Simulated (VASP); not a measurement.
# Co (Pm-3m) in VASP: further runs

Co is run at these levels: BLYP; tasks: single point.

Program: VASP 6.6.1. These are calculated values, not measurements. Logs are shortened: lines on timing, memory, paths and dates and some standing lists are left out, and cuts for length are marked.

**1. The cell of the first run**

Symmetry: Pm-3m, No. 221, cubic system. The conventional cell has a = 2.289 Å, b = 2.289 Å, c = 2.289 Å, α = 90.00°, β = 90.00°, γ = 90.00°. Within 3.0 Å of Co (site symmetry m-3m) lie 6 Co at 2.29 Å.

**2. Single point, BLYP (volume scaled by 0.96)**

The input, INCAR:

```
SYSTEM = Co
PREC     = Accurate       ! precision mode
ENCUT    = 520            ! plane-wave cutoff, eV
EDIFF    = 1E-6           ! SCF threshold, eV
ISMEAR   = -1             ! smearing method
SIGMA    = 0.1            ! smearing width, eV
LREAL    = .FALSE.        ! projectors in reciprocal space
LASPH    = .TRUE.         ! aspherical terms in the spheres
NELM     = 100            ! most SCF steps
ALGO     = Normal         ! electronic algorithm
ISIF     = 2              ! what is computed and relaxed
LWAVE    = .FALSE.        ! write WAVECAR
LCHARG   = .TRUE.         ! write CHGCAR
GGA      = B5             ! functional
ALDAX    = 1.0          
AGGAX    = 1.0          
AGGAC    = 1.0          
ALDAC    = 0.0          
LELF     = .TRUE.         ! ELF
LVHAR    = .TRUE.       
NBANDS   = 10             ! bands
```

The input, KPOINTS:

```
Automatic mesh
0
G
  15 15 15
  0 0 0
```

The input, POSCAR:

```
Co
1.0
    2.2891353594      0.0000000000      0.0000000000
    0.0000000000      2.2891353594      0.0000000000
    0.0000000000      0.0000000000      2.2891353594
Co
1
Direct
    0.0000000000      0.0000000000      0.0000000000
```

Potentials or basis: VASP PAW PBE potentials, release 64 (Co).

Started as:

```bash
$ cat potpaw_PBE.64/Co/POTCAR > POTCAR
$ mpirun -np 1 vasp_std > vasp.out
```

OUTCAR:

```text
SYSTEM = Co
   PREC = Accurate
   ENCUT = 520
   EDIFF = 1E-6
   ISMEAR = -1
   LREAL = .FALSE.
   LASPH = .TRUE.
   NELM = 100
   ISIF = 2
   GGA = B5

 ion  position               nearest neighbor table
   1  0.000  0.000  0.000-

  LATTYP: Found a simple cubic cell.
 ALAT       =     2.2891353594

  Lattice vectors:

 A1 = (   2.2891353594,   0.0000000000,   0.0000000000)
 A2 = (   0.0000000000,   2.2891353594,   0.0000000000)
 A3 = (   0.0000000000,   0.0000000000,   2.2891353594)

Analysis of symmetry for initial positions (statically):
=====================================================================
 Subroutine PRICEL returns:
 Original cell was already a primitive cell.

 Routine SETGRP: Setting up the symmetry group for a
 simple cubic supercell.

 Subroutine GETGRP returns: Found 48 space group operations
 (whereof 48 operations were pure point group operations)
 out of a pool of 48 trial point group operations.

The static configuration has the point symmetry O_h .

Analysis of symmetry for dynamics (positions and initial velocities):
=====================================================================
 Subroutine PRICEL returns:
 Original cell was already a primitive cell.

 Routine SETGRP: Setting up the symmetry group for a
 simple cubic supercell.

 Subroutine GETGRP returns: Found 48 space group operations
 (whereof 48 operations were pure point group operations)
 out of a pool of 48 trial point group operations.

The dynamic configuration has the point symmetry O_h .

 Subroutine INISYM returns: Found 48 space group operations
 (whereof 48 operations are pure point group operations),
 and found     1 'primitive' translations

----------------------------------------------------------------------------------------

                                     Primitive cell

  volume of cell :      11.9954

  direct lattice vectors                    reciprocal lattice vectors
     2.289135359  0.000000000  0.000000000     0.436846164  0.000000000  0.000000000
     0.000000000  2.289135359  0.000000000     0.000000000  0.436846164  0.000000000
     0.000000000  0.000000000  2.289135359     0.000000000  0.000000000  0.436846164

  length of vectors
     2.289135359  2.289135359  2.289135359     0.436846164  0.436846164  0.436846164

  position of ions in fractional coordinates (direct lattice)
     0.000000000  0.000000000  0.000000000

[... 73 lines left out ...]
   ENCUT  =  520.0 eV  38.22 Ry    6.18 a.u.   4.26  4.26  4.26*2*pi/ulx,y,z
   NELM   =    100;   NELMIN=  2; NELMDL= -5     # of ELM steps
   EDIFF  = 0.1E-05   stopping-criterion for ELM
   LREAL  =      F    real-space projection
   EDIFFG = 0.1E-04   stopping-criterion for IOM
   NSW    =      0    number of steps for IOM
   IBRION =     -1    ionic relax: 0-MD 1-quasi-New 2-CG
   NFREE  =      0    steps in history (QN), initial steepest desc. (CG)
   ISIF   =      2    stress and relaxation
   ISYM   =      2    0-nonsym 1-usesym 2-fastsym
   POTIM  = 0.5000    time-step for ionic-motion
   TEBEG  =    0.0;   TEEND  =   0.0 temperature during run
   PSTRESS=    0.0 pullay stress
   NELECT =       9.0000    total number of electrons
   NUPDOWN=      -1.0000    fix difference up-down
   EMIN   =  10.00;   EMAX   =-10.00  energy-range for DOS
   EFERMI =   0.00;   METHOD = LEGACY
   ISMEAR =    -1;   SIGMA  =   0.10  broadening in eV -4-tet -1-fermi 0-gaus
   EFERMI_NEDOS =   21; number of points for ismear=-14 and -15
   IALGO  =     38    algorithm
   IMIX   =      4    mixing-type and parameters
     AMIX     =   0.40;   BMIX     =  1.00
     AMIX_MAG =   1.60;   BMIX_MAG =  1.00
  volume/ion in A,a.u.               =      12.00        80.95
  Fermi-wavevector in a.u.,A,eV,Ry     =   1.487593  2.811144 30.108790  2.212934
  Thomas-Fermi vector in A             =   2.600734
   LORBIT       =      0    0 simple, 1 ext, 2 COOP (PROOUT), +10 PAW based schemes
   GGA     = B5    functional components
   LHFCALC =     F    Hartree Fock is set to
   AEXX    =    0.0000 exact exchange contribution
   IVDW    =     0    specifies the selected vdW correction
   LEPSILON=     F    determine dielectric tensor
   LRPA    =     F    only Hartree local field effects (RPA)
 non-spin polarized calculation
  energy-cutoff  :      520.00
  volume of cell :       12.00
 maximum number of plane-waves:       341
 NGX is ok and might be reduce to    18
   NGX =  9   NGY =  9   NGZ =  9

 number of electron       9.0000008 magnetization

 Free energy of the ion-electron system (eV)
  ---------------------------------------------------
  ext. energy  EPLUGINS =         0.00000000
  ---------------------------------------------------
  free energy    TOTEN  =        -5.23903074 eV

  energy without entropy =       -5.14403040  energy(sigma->0) =       -5.19153057

 E-fermi :   9.3324     XC(G=0): -12.1064

 val. band max:        9.3305064907   @ k =   0.1333   0.1333   0.0667
 cond. band min:       9.3325570031   @ k =   0.2667   0.2000   0.1333
 fundamental gap:      0.0020505124
 Fermi energy:         9.3323905413

 k-point     1 :       0.0000    0.0000    0.0000
  band No.  band energies     occupation
      1       1.3364      2.00000
      2       5.7753      2.00000
      3       5.7753      2.00000
      4       9.8030      0.01791
      5       9.8030      0.01791
      6       9.8030      0.01791
      7      29.5645      0.00000
      8      29.5645      0.00000
      9      29.5645      0.00000
     10      33.8291      0.00000
[... 287 lines left out ...]
 k-point    24 :       0.3333    0.2000    0.0000
  band No.  band energies     occupation
      1       5.0325      2.00000
      2       6.5149      2.00000
      3       7.4098      2.00000
      4       8.8723      1.98010
      5       9.1330      1.76036
      6       9.4567      0.44776
      7      18.2771      0.00000
      8      25.8696      0.00000
      9      34.4386      0.00000
     10      35.3755      0.00000

 [... further k-points ...]
[... 5 lines left out ...]
  --------------------------------------------------------------------------------------
  -------------------------------------------------------------------------------------
  Total        0.5047612      0.5047612      0.5047612      0.0000000      0.0000000     -0.0000000
  in kB       67.4189686     67.4189686     67.4189686      0.0000000      0.0000000     -0.0000000
  external PRESSURE =      67.4189686 kB  Pullay stress =       0.0000000 kB

 VOLUME and BASIS-vectors are now :
 -----------------------------------------------------------------------------
  energy-cutoff  :      520.00
  volume of cell :       12.00
      direct lattice vectors                 reciprocal lattice vectors
     2.289135359  0.000000000  0.000000000     0.436846164  0.000000000  0.000000000
     0.000000000  2.289135359  0.000000000     0.000000000  0.436846164  0.000000000
     0.000000000  0.000000000  2.289135359     0.000000000  0.000000000  0.436846164

 POSITION                                       TOTAL-FORCE (eV/Angst)
 -----------------------------------------------------------------------------------
      0.00000      0.00000      0.00000         0.000000      0.000000      0.000000
 -----------------------------------------------------------------------------------
    total drift:                                0.000000      0.000000     -0.000000

  FREE ENERGIE OF THE ION-ELECTRON SYSTEM (eV)
  ---------------------------------------------------
  free  energy   TOTEN  =        -5.2390307435 eV

  energy  without entropy=       -5.1440303955  energy(sigma->0) =       -5.19153057
```

OSZICAR:

```text
N       E                     dE             d eps       ncg     rms          rms(c)
DAV:   1     0.250167762364E+02    0.25017E+02   -0.40886E+03  2424   0.103E+03
DAV:   2    -0.521454117757E+01   -0.30231E+02   -0.29191E+02  2438   0.152E+02
DAV:   3    -0.595681624226E+01   -0.74228E+00   -0.73400E+00  2784   0.297E+01
DAV:   4    -0.596752660143E+01   -0.10710E-01   -0.10706E-01  2892   0.312E+00
DAV:   5    -0.596787938709E+01   -0.35279E-03   -0.35277E-03  2880   0.512E-01    0.777E+00
DAV:   6    -0.544237142378E+01    0.52551E+00   -0.97668E+00  2666   0.447E+01    0.336E+00
DAV:   7    -0.524987123948E+01    0.19250E+00   -0.14650E+00  2656   0.170E+01    0.119E+00
DAV:   8    -0.524011782603E+01    0.97534E-02   -0.12863E-02  3516   0.100E+00    0.372E-01
DAV:   9    -0.523908234044E+01    0.10355E-02   -0.24066E-03  3364   0.335E-01    0.103E-01
DAV:  10    -0.523903529690E+01    0.47044E-04   -0.59178E-05  3078   0.704E-02    0.167E-02
DAV:  11    -0.523903075961E+01    0.45373E-05   -0.15400E-06  1890   0.928E-03    0.241E-03
DAV:  12    -0.523903074346E+01    0.16153E-07   -0.16171E-07  1322   0.378E-03
   1 F= -.52390307E+01 E0= -.51915306E+01  d E =-.950003E-01
```

stdout:

```text
POSCAR found type information on POSCAR Co
 POSCAR found :  1 types and       1 ions
 scaLAPACK will be used
 -----------------------------------------------------------------------------
|                                                                             |
|                                                                             |
|     You enforced a specific xc type in the INCAR file but a different       |
|     I HOPE YOU KNOW WHAT YOU ARE DOING!                                     |
|                                                                             |
 -----------------------------------------------------------------------------

 LDA part: xc-table for (Slater(with rela. corr.)+VWN5), standard interpolation
 POSCAR, INCAR and KPOINTS ok, starting setup
 FFT: planning ... GRIDC
 FFT: planning ... GRID_SOFT
 FFT: planning ... GRID
 WAVECAR not read
 entering main loop
```

Wall time 12 s (1 thread of Intel Xeon Platinum 8559C (Emerald Rapids), shared host); peak memory 0.12 GiB.

Results:

```
Free energy : -5.2390 eV
Pressure    : 6.7 GPa
```

Levels at points of the mesh, in eV from the Fermi level:
| k point | band 3 | band 4 | band 5 | band 6 | band 7 | band 8 |
| --- | --- | --- | --- | --- | --- | --- |
| (0.00, 0.00, 0.00) | -3.56 | 0.47 | 0.47 | 0.47 | 20.23 | 20.23 |

Caveat: the cell differs from its parent crystal (volume scaled by 0.96); the PAW data sets were made with another functional, which shifts forces and pressure a little; the run has no spin polarisation.

**3. Single point, BLYP**

This run uses another cell than the first one, of 12.50 Å³/atom, 1.042 times its volume.

The input, INCAR:

```
  PREC = Accurate
  ENCUT = 520
  EDIFF = 1E-6
  ISMEAR = -1
  SIGMA = 0.1
  LREAL = False
  LASPH = True
  NELM = 60
  ALGO = Normal
  ISIF = 2
  LWAVE = False
  LCHARG = False
  GGA = B5
  ALDAX = 1.0
  AGGAX = 1.0
  AGGAC = 1.0
  ALDAC = 0.0
  NBANDS = 10
```

The input, KPOINTS:

```
regular mesh
0
Gamma
  14 14 14
```

The input, POSCAR:

```
Co
1.0
    2.3204972752      0.0000000000      0.0000000000
    0.0000000000      2.3204972752      0.0000000000
    0.0000000000      0.0000000000      2.3204972752
Co
1
Direct
    0.0000000000      0.0000000000      0.0000000000
```

Potentials or basis: VASP PAW PBE potentials, release 64 (Co).

Started as:

```bash
$ cat potpaw_PBE.64/Co/POTCAR > POTCAR
$ mpirun -np 1 vasp_std > vasp.out
```

Run time: 13 s. Hardware: 1 thread of Intel Xeon Platinum 8559C (Emerald Rapids), shared host; peak memory 0.12 GiB.

The run converged. Its results:

```
Free energy : -5.2512 eV
Pressure    : -0.3 GPa
```

Levels at points of the mesh, in eV from the Fermi level:
```csv
k point,band 2,band 3,band 4,band 5,band 6,band 7
"(0.00, 0.00, 0.00)",-3.36,-3.36,0.44,0.44,0.44,19.73
"(0.50, 0.00, 0.00)",-2.87,-0.79,-0.79,-0.75,0.55,4.59
"(0.50, 0.50, 0.00)",-2.46,-0.54,-0.54,1.30,5.54,5.54
"(0.50, 0.50, 0.50)",-3.00,-3.00,1.37,1.37,12.29,12.29
```

Caveat: the PAW data sets were made with another functional, which shifts forces and pressure a little; the run has no spin polarisation. Spin polarisation is off, so any magnetic state and its effect on volume and gap are missing.

**4. Single point, BLYP**

This run uses another cell than the first one, of 12.50 Å³/atom, 1.042 times its volume.

The input, INCAR:

```
PREC     = Accurate       # precision mode
ENCUT    = 520            # plane-wave cutoff, eV
EDIFF    = 1E-7           # SCF threshold, eV
ISMEAR   = -1             # smearing method
SIGMA    = 0.1            # smearing width, eV
LREAL    = False          # projectors in reciprocal space
LASPH    = True           # aspherical terms in the spheres
NELM     = 80             # most SCF steps
ALGO     = Normal         # electronic algorithm
ISIF     = 2              # what is computed and relaxed
LWAVE    = False          # write WAVECAR
LCHARG   = False          # write CHGCAR
GGA      = B5             # functional
ALDAX    = 1.0          
AGGAX    = 1.0          
AGGAC    = 1.0          
ALDAC    = 0.0          
NBANDS   = 10             # bands
```

The input, KPOINTS:

```
regular mesh
0
Gamma
  15 15 15
```

POSCAR is that of step 3.

Started as:

```bash
$ cat potpaw_PBE.64/Co/POTCAR > POTCAR
$ mpirun -np 1 vasp_std > vasp.out
```

Run time: 14 s. Hardware: 1 thread of Intel Xeon Platinum 8559C (Emerald Rapids), shared host; peak memory 0.13 GiB.

It converged, with:

| Quantity | Value |
| --- | --- |
| Free energy | -5.2488 eV |
| Pressure | -0.3 GPa |

Levels at points of the mesh, in eV from the Fermi level:
| k point | band 1 | band 2 | band 3 | band 4 | band 5 | band 6 | band 7 | band 8 | band 9 | band 10 |
| --- | --- | --- | --- | --- | --- | --- | --- | --- | --- | --- |
| (0.00, 0.00, 0.00) | -7.75 | -3.36 | -3.36 | 0.44 | 0.44 | 0.44 | 19.73 | 19.73 | 19.73 | 23.89 |

Caveat: the PAW data sets were made with another functional, which shifts forces and pressure a little; the run has no spin polarisation.

**5. Single point, BLYP (volume scaled by 1.04)**

The input, INCAR:

```
AGGAC = 1.0
AGGAX = 1.0
ALDAC = 0.0
ALDAX = 1.0
ALGO = Normal
EDIFF = 1E-6
ENCUT = 520
GGA = B5
ISIF = 2
ISMEAR = -1
LASPH = True
LCHARG = True
LELF = True
LREAL = False
LVHAR = True
LWAVE = False
NBANDS = 10
NELM = 100
PREC = Accurate
SIGMA = 0.1
```

The input, KPOINTS:

```
k-points
0
Gamma
  15 15 15
```

The input, POSCAR:

```
Co
1.0
    2.3510336359      0.0000000000      0.0000000000
    0.0000000000      2.3510336359      0.0000000000
    0.0000000000      0.0000000000      2.3510336359
Co
1
Direct
    0.0000000000      0.0000000000      0.0000000000
```

Started as:

```bash
$ cat potpaw_PBE.64/Co/POTCAR > POTCAR
$ mpirun -np 1 vasp_std > vasp.out
```

Run time: 14 s. Hardware: 1 thread of Intel Xeon Platinum 8559C (Emerald Rapids), shared host; peak memory 0.13 GiB.

The run converged. Its results:

```
Free energy : -5.2393 eV
Pressure    : -5.8 GPa
```

Levels at points of the mesh, in eV from the Fermi level:
```tsv
k point	band 2	band 3	band 4	band 5	band 6	band 7	band 8	band 9
(0.00, 0.00, 0.00)	-3.18	-3.18	0.41	0.41	0.41	19.26	19.26	19.26
```

Caveat: the cell differs from its parent crystal (volume scaled by 1.04); the PAW data sets were made with another functional, which shifts forces and pressure a little; the run has no spin polarisation. Spin polarisation is off, so any magnetic state and its effect on volume and gap are missing.

**6. The runs side by side**

```csv
cell,k mesh,gap on the mesh (eV),pressure (GPa)
"a = 2.289 Å, 1 atom",15 × 15 × 15,none,6.7
"a = 2.320 Å, 1 atom",14 × 14 × 14,none,-0.3
"a = 2.320 Å, 1 atom",15 × 15 × 15,none,-0.3
"a = 2.351 Å, 1 atom",15 × 15 × 15,none,-5.8
```

Alike in all rows: task single point; level BLYP; potentials or basis VASP PAW PBE potentials, release 64 (Co); no spin polarisation; cutoff (eV) 520; smearing fermi-dirac 0.1 eV.

Caveats: the PAW data sets were made with another functional, which shifts forces and pressure a little; the run has no spin polarisation.

Total energies depend on the potentials used, so only differences within one code and one set of settings carry meaning.
